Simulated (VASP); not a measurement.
# Os (Pm-3m) in VASP: a series of runs

Aim: see how the results for Os move with the level of theory and the settings. Levels: LDA, r2SCAN. Tasks: electric field gradients.

Everything below comes from runs of VASP 6.6.1. Logs are shortened: lines on timing, memory, paths and dates and some standing lists are left out, and cuts for length are marked.

## 1. The cell of the first run

It takes space group Pm-3m (No. 221, cubic). The conventional cell has a = 2.591 Å, b = 2.591 Å, c = 2.591 Å, α = 90.00°, β = 90.00°, γ = 90.00°. Within 3.4 Å of Os (site symmetry m-3m) lie 6 Os at 2.59 Å.

## 2. Electric field gradients, LDA (functional lda, volume scaled by 1.04)

The input, INCAR:

```
SYSTEM = Os
  ALGO = Normal
  EDIFF = 1E-8
  ENCUT = 520
  ISIF = 2
  ISMEAR = -1
  LASPH = .True.
  LCHARG = .False.
  LEFG = .True.
  LREAL = .False.
  LWAVE = .False.
  NBANDS = 10
  NELM = 60
  PREC = Accurate
  SIGMA = 0.05
```

The input, KPOINTS:

```
k-points
0
Gamma
  15 15 15
  0 0 0
```

The input, POSCAR:

```
Os
1.0
    2.5910633970      0.0000000000      0.0000000000
    0.0000000000      2.5910633970      0.0000000000
    0.0000000000      0.0000000000      2.5910633970
Os
1
Direct
    0.0000000000      0.0000000000      0.0000000000
```

Potentials or basis: VASP PAW LDA potentials, release 64 (Os).

Command:

```console
cat potpaw_LDA.64/Os/POTCAR > POTCAR
mpirun -np 1 vasp_std > vasp.out
```

OUTCAR:

```text
SYSTEM = Os
   EDIFF = 1E-8
   ENCUT = 520
   ISIF = 2
   ISMEAR = -1
   LASPH = .True.
   LREAL = .False.
   NELM = 60
   PREC = Accurate

 ion  position               nearest neighbor table
   1  0.000  0.000  0.000-

  LATTYP: Found a simple cubic cell.
 ALAT       =     2.5910633970

  Lattice vectors:

 A1 = (   2.5910633970,   0.0000000000,   0.0000000000)
 A2 = (   0.0000000000,   2.5910633970,   0.0000000000)
 A3 = (   0.0000000000,   0.0000000000,   2.5910633970)

Analysis of symmetry for initial positions (statically):
=====================================================================
 Subroutine PRICEL returns:
 Original cell was already a primitive cell.

 Routine SETGRP: Setting up the symmetry group for a
 simple cubic supercell.

 Subroutine GETGRP returns: Found 48 space group operations
 (whereof 48 operations were pure point group operations)
 out of a pool of 48 trial point group operations.

The static configuration has the point symmetry O_h .

Analysis of symmetry for dynamics (positions and initial velocities):
=====================================================================
 Subroutine PRICEL returns:
 Original cell was already a primitive cell.

 Routine SETGRP: Setting up the symmetry group for a
 simple cubic supercell.

 Subroutine GETGRP returns: Found 48 space group operations
 (whereof 48 operations were pure point group operations)
 out of a pool of 48 trial point group operations.

The dynamic configuration has the point symmetry O_h .

 Subroutine INISYM returns: Found 48 space group operations
 (whereof 48 operations are pure point group operations),
 and found     1 'primitive' translations

----------------------------------------------------------------------------------------

                                     Primitive cell

  volume of cell :      17.3954

  direct lattice vectors                    reciprocal lattice vectors
     2.591063397  0.000000000  0.000000000     0.385941927  0.000000000  0.000000000
     0.000000000  2.591063397  0.000000000     0.000000000  0.385941927  0.000000000
     0.000000000  0.000000000  2.591063397     0.000000000  0.000000000  0.385941927

  length of vectors
     2.591063397  2.591063397  2.591063397     0.385941927  0.385941927  0.385941927

  position of ions in fractional coordinates (direct lattice)
     0.000000000  0.000000000  0.000000000

  ion indices of the primitive-cell ions
   primitive index   ion index
                 1           1

----------------------------------------------------------------------------------------

 KPOINTS: k-points

Automatic generation of k-mesh.
 Grid dimensions read from file:
 generate k-points for:   15   15   15

 Generating k-lattice:

  Cartesian coordinates                     Fractional coordinates (reciprocal lattice)
     0.025729462  0.000000000  0.000000000     0.066666667  0.000000000  0.000000000
     0.000000000  0.025729462  0.000000000     0.000000000  0.066666667  0.000000000
     0.000000000  0.000000000  0.025729462     0.000000000  0.000000000  0.066666667

  Length of vectors
     0.025729462  0.025729462  0.025729462

  Shift w.r.t. Gamma in fractional coordinates (k-lattice)
     0.000000000  0.000000000  0.000000000

 Subroutine IBZKPT returns following result:
 ===========================================

 Found    120 irreducible k-points:

 Following reciprocal coordinates:
            Coordinates               Weight
  0.000000  0.000000  0.000000      1.000000
  0.066667  0.000000  0.000000      6.000000
  0.133333  0.000000  0.000000      6.000000
  0.200000  0.000000  0.000000      6.000000
  0.266667  0.000000  0.000000      6.000000
  0.333333  0.000000  0.000000      6.000000
[... 16 lines left out ...]
  0.266667  0.200000  0.000000     24.000000
  0.333333  0.200000  0.000000     24.000000
 [... further k-points ...]
   k-points           NKPTS =    120   k-points in BZ     NKDIM =    120   number of bands    NBANDS=     10
   number of dos      NEDOS =    301   number of ions     NIONS =      1
   total plane-waves  NPLWV =   8000
   dimension x,y,z NGX =    20 NGY =   20 NGZ =   20
   dimension x,y,z NGXF=    40 NGYF=   40 NGZF=   40
   ions per type =               1
   NGX,Y,Z   is equivalent  to a cutoff of  12.83, 12.83, 12.83 a.u.
   NGXF,Y,Z  is equivalent  to a cutoff of  25.66, 25.66, 25.66 a.u.
 SYSTEM =  Os
   PREC   = accura    normal or accurate (medium, high low for compatibility)
   ISTART =      0    job   : 0-new  1-cont  2-samecut
   ICHARG =      2    charge: 1-file 2-atom 10-const
   ISPIN  =      1    spin polarized calculation?
   LNONCOLLINEAR =      F non collinear calculations
   LSORBIT =      F    spin-orbit coupling
   LASPH  =      T    aspherical Exc in radial PAW
   ENCUT  =  520.0 eV  38.22 Ry    6.18 a.u.   4.82  4.82  4.82*2*pi/ulx,y,z
   NELM   =     60;   NELMIN=  2; NELMDL= -5     # of ELM steps
   EDIFF  = 0.1E-07   stopping-criterion for ELM
   LREAL  =      F    real-space projection
   EDIFFG = 0.1E-06   stopping-criterion for IOM
   NSW    =      0    number of steps for IOM
   IBRION =     -1    ionic relax: 0-MD 1-quasi-New 2-CG
   NFREE  =      0    steps in history (QN), initial steepest desc. (CG)
   ISIF   =      2    stress and relaxation
   ISYM   =      2    0-nonsym 1-usesym 2-fastsym
   POTIM  = 0.5000    time-step for ionic-motion
   TEBEG  =    0.0;   TEEND  =   0.0 temperature during run
   PSTRESS=    0.0 pullay stress
   NELECT =       8.0000    total number of electrons
   NUPDOWN=      -1.0000    fix difference up-down
   EMIN   =  10.00;   EMAX   =-10.00  energy-range for DOS
   EFERMI =   0.00;   METHOD = LEGACY
   ISMEAR =    -1;   SIGMA  =   0.05  broadening in eV -4-tet -1-fermi 0-gaus
   EFERMI_NEDOS =   21; number of points for ismear=-14 and -15
   IALGO  =     38    algorithm
   IMIX   =      4    mixing-type and parameters
     AMIX     =   0.40;   BMIX     =  1.00
     AMIX_MAG =   1.60;   BMIX_MAG =  1.00
  volume/ion in A,a.u.               =      17.40       117.39
  Fermi-wavevector in a.u.,A,eV,Ry     =   1.263650  2.387952 21.725936  1.596811
  Thomas-Fermi vector in A             =   2.396996
   LORBIT       =      0    0 simple, 1 ext, 2 COOP (PROOUT), +10 PAW based schemes
   GGA     = CA    functional components
   LHFCALC =     F    Hartree Fock is set to
   AEXX    =    0.0000 exact exchange contribution
   IVDW    =     0    specifies the selected vdW correction
   LEPSILON=     F    determine dielectric tensor
   LRPA    =     F    only Hartree local field effects (RPA)
 non-spin polarized calculation
  energy-cutoff  :      520.00
  volume of cell :       17.40
 maximum number of plane-waves:       480
 NGX is ok and might be reduce to    20
   NGX =  9   NGY =  9   NGZ =  9

 number of electron       8.0000001 magnetization

 Free energy of the ion-electron system (eV)
  ---------------------------------------------------
  ext. energy  EPLUGINS =         0.00000000
  ---------------------------------------------------
  free energy    TOTEN  =       -10.97335744 eV

  energy without entropy =      -10.96166132  energy(sigma->0) =      -10.96750938

 E-fermi :   6.5118     XC(G=0): -12.8191

 val. band max:        6.4942163494   @ k =   0.3333   0.2667   0.0000
 cond. band min:       6.5272491788   @ k =   0.3333   0.3333   0.0000
 fundamental gap:      0.0330328295
 Fermi energy:         6.5117904112

 k-point     1 :       0.0000    0.0000    0.0000
  band No.  band energies     occupation
      1      -2.5371      2.00000
      2       0.9143      2.00000
      3       0.9143      2.00000
      4       8.6158      0.00000
      5       8.6158      0.00000
      6       8.6158      0.00000
      7      21.7299      0.00000
      8      21.7299      0.00000
      9      21.7299      0.00000
     10      27.6656      0.00000

 k-point     2 :       0.0667    0.0000    0.0000
  band No.  band energies     occupation
      1      -2.3982      2.00000
      2       0.9452      2.00000
      3       1.0525      2.00000
      4       8.4434      0.00000
      5       8.4434      0.00000
      6       8.6287      0.00000
      7      20.8722      0.00000
      8      22.0039      0.00000
      9      22.0039      0.00000
     10      28.2714      0.00000
[... 274 lines left out ...]
 k-point    24 :       0.3333    0.2000    0.0000
  band No.  band energies     occupation
      1       0.6652      2.00000
      2       2.3738      2.00000
      3       3.7509      2.00000
      4       6.2178      1.99443
      5       6.3935      1.82850
      6       7.7290      0.00000
      7      15.5983      0.00000
      8      20.9593      0.00000
      9      24.8354      0.00000
     10      28.6431      0.00000

 [... further k-points ...]
[... 5 lines left out ...]
  --------------------------------------------------------------------------------------
  -------------------------------------------------------------------------------------
  Total       -2.4220575     -2.4220575     -2.4220575      0.0000000     -0.0000000      0.0000000
  in kB     -223.0801456   -223.0801456   -223.0801456      0.0000000     -0.0000000      0.0000000
  external PRESSURE =    -223.0801456 kB  Pullay stress =       0.0000000 kB

 VOLUME and BASIS-vectors are now :
 -----------------------------------------------------------------------------
  energy-cutoff  :      520.00
  volume of cell :       17.40
      direct lattice vectors                 reciprocal lattice vectors
     2.591063397  0.000000000  0.000000000     0.385941927  0.000000000  0.000000000
     0.000000000  2.591063397  0.000000000     0.000000000  0.385941927  0.000000000
     0.000000000  0.000000000  2.591063397     0.000000000  0.000000000  0.385941927

 POSITION                                       TOTAL-FORCE (eV/Angst)
 -----------------------------------------------------------------------------------
      0.00000      0.00000      0.00000         0.000000      0.000000      0.000000
 -----------------------------------------------------------------------------------
    total drift:                               -0.000000     -0.000000     -0.000000

  FREE ENERGIE OF THE ION-ELECTRON SYSTEM (eV)
  ---------------------------------------------------
  free  energy   TOTEN  =       -10.9733574422 eV

  energy  without entropy=      -10.9616613219  energy(sigma->0) =      -10.96750938

 Electric field gradients (V/A^2)
---------------------------------------------------------------------
 ion       V_xx      V_yy      V_zz      V_xy      V_xz      V_yz
---------------------------------------------------------------------
   1      -0.000     0.000    -0.000     0.000     0.000    -0.000
---------------------------------------------------------------------

 Electric field gradients after diagonalization (V/A^2)
 (convention: |V_zz| > |V_xx| > |V_yy|)
----------------------------------------------------------------------
 ion       V_xx      V_yy      V_zz     asymmetry (V_yy - V_xx)/ V_zz
----------------------------------------------------------------------
   1      -0.000     0.000    -0.000      -1.096
----------------------------------------------------------------------

           NMR quadrupolar parameters

 Cq : quadrupolar parameter    Cq=e*Q*V_zz/h
 eta: asymmetry parameters     (V_yy - V_xx)/ V_zz
 Q  : nuclear electric quadrupole moment in mb (millibarn)
----------------------------------------------------------------------
 ion       Cq(MHz)       eta       Q (mb)
----------------------------------------------------------------------
   1      -0.000      -1.096       1.000
----------------------------------------------------------------------
```

Run time: 26 s. Hardware: 1 thread of AMD EPYC 7R43 (Zen 3), shared host; peak memory 0.1 GiB.

Results:

```
Free energy            : -10.9734 eV
Pressure               : -22.3 GPa
Band gap on the k mesh : zero (band 4 reaches 10.78 eV, above the bottom of band 5 at 5.48 eV)
```

Caveat: without QUAD_EFG the Cq values of the log hold for a quadrupole moment of 1 mb, not for the nuclei; spin-orbit coupling is left out, which moves the levels of the heavy elements.

[end of part 1 of 2]
